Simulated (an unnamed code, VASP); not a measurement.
TiB2 in VASP and in the unnamed code

```
Ti B
1.0
     3.02920   -0.01515   -0.01515
    -1.52772    2.63094   -0.00554
    -0.01614   -0.01614    3.22840
Ti B
1 2
Direct
  0.00000 0.00000 0.00000
  0.33333 0.66667 0.50000
  0.66667 0.33333 0.50000
```

Change from the starting cell: equal xy, yz and zx shear strains of -1 %.

Alike in both runs: task single point; functional PBE; k mesh 15 × 15 × 13; occupations fermi-dirac, width 0.08 eV; no spin polarisation.

|  | VASP | unnamed code |
| --- | --- | --- |
| version | VASP 6.6.1 | unnamed code |
| potentials or method | VASP PAW PBE potentials, release 64 (Ti_sv, B), cutoff 520 eV | all-electron LAPW, scalar-relativistic |

The unnamed code gave:

- pressure (GPa): 0.3
- traceless stress, the component that is largest in VASP (GPa): 3.00
- rms of the force components (eV/Å): 0.015

Problem. Estimate VASP's values.

Solution. Pressure (GPa): 0.6; traceless stress, the component that is largest in VASP (GPa): 3.00; rms of the force components (eV/Å): 0.015.

Atom by atom the forces differ by 0.000 eV/Å (rms over components). The unnamed code ran all-electron here, and VASP with PAW potentials.

Run times:

|  | VASP | unnamed code |
| --- | --- | --- |
| wall time | not given | 191 s |
| run on | 1 core | 1 thread |
| processor | AMD EPYC 7R43 (Zen 3) | Arm Neoverse V2 |
| launch command | `mpirun -np 1 vasp_std > vasp.out` | `dft run input.yaml --threads 1 --pin off --max-ram 6144MiB --backend cpu --events-out ev --progress --plain --runs-dir out` |

Each time is that of a single run on a host shared with other jobs, which can slow it. A run may also have computed things that aren't shown. The unnamed code was a development build.
